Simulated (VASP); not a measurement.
# GaSb3 (Cmmm) in VASP: single point with PBE

Aim: the single point of GaSb3 with PBE.

Everything below comes from runs of VASP 6.6.1. Logs are shortened: lines on timing, memory, paths and dates and some standing lists are left out, and cuts for length are marked.

## 1. The cell of the first run

Symmetry: Cmmm, No. 65, orthorhombic system. The conventional cell has a = 6.800 Å, b = 9.332 Å, c = 3.340 Å, α = 90.00°, β = 90.00°, γ = 90.00°. Within 4.4 Å of Ga (site symmetry mmm) lie 10 Sb at 3.33 to 3.40 Å and 2 Ga at 3.34 Å. Sb (site symmetry mmm) has 10 Sb at 3.33 to 3.34 Å and 2 Ga at 3.40 Å within 4.4 Å. Sb (site symmetry 2/m) has 4 Ga at 3.33 Å and 8 Sb at 3.33 to 3.40 Å within 4.4 Å.

The cell was generated, and may not be a known phase.

## 2. Single point, PBE

INCAR

```
SYSTEM = GaSb3
  PREC = Accurate
  ENCUT = 500
  EDIFF = 1E-6
  ISMEAR = 0
  SIGMA = 0.2
  LREAL = .FALSE.
  LASPH = .TRUE.
  NELM = 120
  ALGO = Normal
  ISIF = 2
  LWAVE = .FALSE.
  LCHARG = .FALSE.
  GGA = PE
  NBANDS = 22
  GGA_COMPAT = .FALSE.
```

KPOINTS

```
regular mesh
0
G
  4 4 6
  0 0 0
```

POSCAR

```
GaSb3
1.0
    3.3999821213     -4.6657606965      0.0000000000
    3.3999821213      4.6657606965      0.0000000000
    0.0000000000      0.0000000000      3.3398019742
Ga Sb
1 3
Direct
    0.0000000000      0.0000000000      0.0000000000
    0.5000000000      0.5000000000      0.0000000000
    0.0000000000      0.5000000000      0.5000000000
    0.5000000000      0.0000000000      0.5000000000
```

Potentials or basis: VASP PAW PBE potentials, release 64 (Ga_d, Sb).

The run is started by

```
$ cat potpaw_PBE.64/Ga_d/POTCAR potpaw_PBE.64/Sb/POTCAR > POTCAR
$ mpirun -np 1 vasp_std > vasp.out
```

OUTCAR:

```text
SYSTEM = GaSb3
   PREC = Accurate
   ENCUT = 500
   EDIFF = 1E-6
   ISMEAR = 0
   LREAL = .FALSE.
   LASPH = .TRUE.
   NELM = 120
   ISIF = 2
   GGA = PE

 ion  position               nearest neighbor table
   1  0.000  0.000  0.000-   3 3.33   4 3.33   3 3.33   4 3.33   3 3.33   3 3.33   4 3.33   4 3.33

   2  0.500  0.500  0.000-   3 3.33   4 3.33   3 3.33   4 3.33   4 3.33   4 3.33   3 3.33   3 3.33

   3  0.000  0.500  0.500-   1 3.33   2 3.33   1 3.33   2 3.33   1 3.33   1 3.33   2 3.33   2 3.33
                             4 3.40   4 3.40
   4  0.500  0.000  0.500-   1 3.33   2 3.33   1 3.33   2 3.33   2 3.33   2 3.33   1 3.33   1 3.33
                             3 3.40   3 3.40

  LATTYP: Found a base centered orthorhombic cell.
 ALAT       =     6.7999642426
 B/A-ratio  =     1.3722897739
 C/A-ratio  =     0.4911499318

  Lattice vectors:

 A1 = (   3.3999821213,  -4.6657606965,   0.0000000000)
 A2 = (   3.3999821213,   4.6657606965,   0.0000000000)
 A3 = (   0.0000000000,   0.0000000000,   3.3398019742)

Analysis of symmetry for initial positions (statically):
=====================================================================
 Subroutine PRICEL returns:
 Original cell was already a primitive cell.

 Routine SETGRP: Setting up the symmetry group for a
 base centered orthorhombic supercell.

 Subroutine GETGRP returns: Found  8 space group operations
 (whereof  8 operations were pure point group operations)
 out of a pool of  8 trial point group operations.

The static configuration has the point symmetry D_2h.

Analysis of symmetry for dynamics (positions and initial velocities):
=====================================================================
 Subroutine PRICEL returns:
 Original cell was already a primitive cell.

 Routine SETGRP: Setting up the symmetry group for a
 base centered orthorhombic supercell.

 Subroutine GETGRP returns: Found  8 space group operations
 (whereof  8 operations were pure point group operations)
 out of a pool of  8 trial point group operations.

The dynamic configuration has the point symmetry D_2h.

 Subroutine INISYM returns: Found  8 space group operations
 (whereof  8 operations are pure point group operations),
 and found     1 'primitive' translations

[... 96 lines left out ...]
   ENCUT  =  500.0 eV  36.75 Ry    6.06 a.u.  10.53 10.53  6.09*2*pi/ulx,y,z
   NELM   =    120;   NELMIN=  2; NELMDL= -5     # of ELM steps
   EDIFF  = 0.1E-05   stopping-criterion for ELM
   LREAL  =      F    real-space projection
   EDIFFG = 0.1E-04   stopping-criterion for IOM
   NSW    =      0    number of steps for IOM
   IBRION =     -1    ionic relax: 0-MD 1-quasi-New 2-CG
   NFREE  =      0    steps in history (QN), initial steepest desc. (CG)
   ISIF   =      2    stress and relaxation
   ISYM   =      2    0-nonsym 1-usesym 2-fastsym
   POTIM  = 0.5000    time-step for ionic-motion
   TEBEG  =    0.0;   TEEND  =   0.0 temperature during run
   PSTRESS=    0.0 pullay stress
   NELECT =      28.0000    total number of electrons
   NUPDOWN=      -1.0000    fix difference up-down
   EMIN   =  10.00;   EMAX   =-10.00  energy-range for DOS
   EFERMI =   0.00;   METHOD = LEGACY
   ISMEAR =     0;   SIGMA  =   0.20  broadening in eV -4-tet -1-fermi 0-gaus
   EFERMI_NEDOS =   21; number of points for ismear=-14 and -15
   IALGO  =     38    algorithm
   IMIX   =      4    mixing-type and parameters
     AMIX     =   0.40;   BMIX     =  1.00
     AMIX_MAG =   1.60;   BMIX_MAG =  1.00
  volume/ion in A,a.u.               =      26.49       178.77
  Fermi-wavevector in a.u.,A,eV,Ry     =   1.050536  1.985225 15.015739  1.103626
  Thomas-Fermi vector in A             =   2.185543
   LORBIT       =      0    0 simple, 1 ext, 2 COOP (PROOUT), +10 PAW based schemes
   GGA     = PE    functional components
   LHFCALC =     F    Hartree Fock is set to
   AEXX    =    0.0000 exact exchange contribution
   IVDW    =     0    specifies the selected vdW correction
   LEPSILON=     F    determine dielectric tensor
   LRPA    =     F    only Hartree local field effects (RPA)
 non-spin polarized calculation
 Gauss-broadening in eV      SIGMA  =   0.20
  energy-cutoff  :      500.00
  volume of cell :      105.96
 maximum number of plane-waves:      2712
   NGX = 21   NGY = 21   NGZ = 13

 number of electron      27.9999973 magnetization

 Free energy of the ion-electron system (eV)
  ---------------------------------------------------
  ext. energy  EPLUGINS =         0.00000000
  ---------------------------------------------------
  free energy    TOTEN  =       -14.46208879 eV

  energy without entropy =      -14.40669020  energy(sigma->0) =      -14.43438949

 E-fermi :   7.2410     XC(G=0): -10.0926

 val. band max:        7.2116428607   @ k =   0.5000   0.2500   0.5000
 cond. band min:       7.2730639288   @ k =   0.2500   0.2500   0.5000
 fundamental gap:      0.0614210681
 Fermi energy:         7.2410399024

 k-point     1 :       0.0000    0.0000    0.0000
  band No.  band energies     occupation
      1      -7.5159      2.00000
      2      -7.4888      2.00000
      3      -7.4769      2.00000
      4      -7.4521      2.00000
      5      -7.4508      2.00000
      6      -5.1478      2.00000
[... 589 lines left out ...]
     21      11.1810      0.00000
     22      13.1478      0.00000

 [... further k-points ...]

------------------------ aborting loop because EDIFF is reached ----------------------------------------

  FORCE on cell =-STRESS in cart. coord.  units (eV):
  Direction    XX          YY          ZZ          XY          YZ          ZX
  --------------------------------------------------------------------------------------
  -------------------------------------------------------------------------------------
  Total       -0.3704369     -0.1474364     -0.3523479      0.0000000      0.0000000      0.0000000
  in kB       -5.6011223     -2.2292846     -5.3276102      0.0000000      0.0000000      0.0000000
  external PRESSURE =      -4.3860057 kB  Pullay stress =       0.0000000 kB

 VOLUME and BASIS-vectors are now :
 -----------------------------------------------------------------------------
  energy-cutoff  :      500.00
  volume of cell :      105.96
      direct lattice vectors                 reciprocal lattice vectors
     3.399982121 -4.665760696  0.000000000     0.147059597 -0.107163662  0.000000000
     3.399982121  4.665760696  0.000000000     0.147059597  0.107163662  0.000000000
     0.000000000  0.000000000  3.339801974     0.000000000  0.000000000  0.299418950

 POSITION                                       TOTAL-FORCE (eV/Angst)
 -----------------------------------------------------------------------------------
      0.00000      0.00000      0.00000        -0.000000     -0.000000      0.000000
      3.39998      0.00000      0.00000         0.000000      0.000000      0.000000
      1.69999      2.33288      1.66990         0.000000      0.000000      0.000000
      1.69999     -2.33288      1.66990         0.000000      0.000000      0.000000
 -----------------------------------------------------------------------------------
    total drift:                               -0.000000     -0.000000      0.000000

  FREE ENERGIE OF THE ION-ELECTRON SYSTEM (eV)
  ---------------------------------------------------
  free  energy   TOTEN  =       -14.4620887858 eV

  energy  without entropy=      -14.4066901975  energy(sigma->0) =      -14.43438949
```

Run time: 21 s. Hardware: 1 thread of Intel Xeon 8481C, shared host; peak memory 0.22 GiB.

Results:

```yaml
Free_energy: -14.4621 eV
Pressure: -0.4 GPa
Band_gap_on_the_k_mesh: zero (bands 14 and 15 overlap by 3.24 eV)
```

Levels at points of the mesh, in eV from the Fermi level:
```csv
k point,band 10,band 11,band 12,band 13,band 14,band 15,band 16,band 17
"(0.00, 0.00, 0.00)",-5.02,-4.90,-3.88,0.85,1.02,3.89,4.51,4.55
"(0.50, 0.00, 0.00)",-3.71,-2.94,-0.54,-0.48,0.27,1.60,1.83,2.67
"(0.50, 0.50, 0.00)",-1.64,-1.35,-1.05,-0.62,1.89,2.10,2.47,2.72
"(0.00, 0.00, 0.50)",-3.05,-2.87,-2.75,-1.93,-1.41,-1.35,-1.15,-0.88
"(0.50, 0.00, 0.50)",-3.89,-3.41,-3.01,-2.32,-0.55,-0.33,-0.21,1.39
"(0.50, 0.50, 0.50)",-5.42,-4.38,-4.23,-3.75,0.73,1.27,1.44,1.52
```

Caveat: spin-orbit coupling is left out, which moves the levels of the heavy elements.

The gap in the log of VASP goes by the Fermi energy; the results here count the filled bands.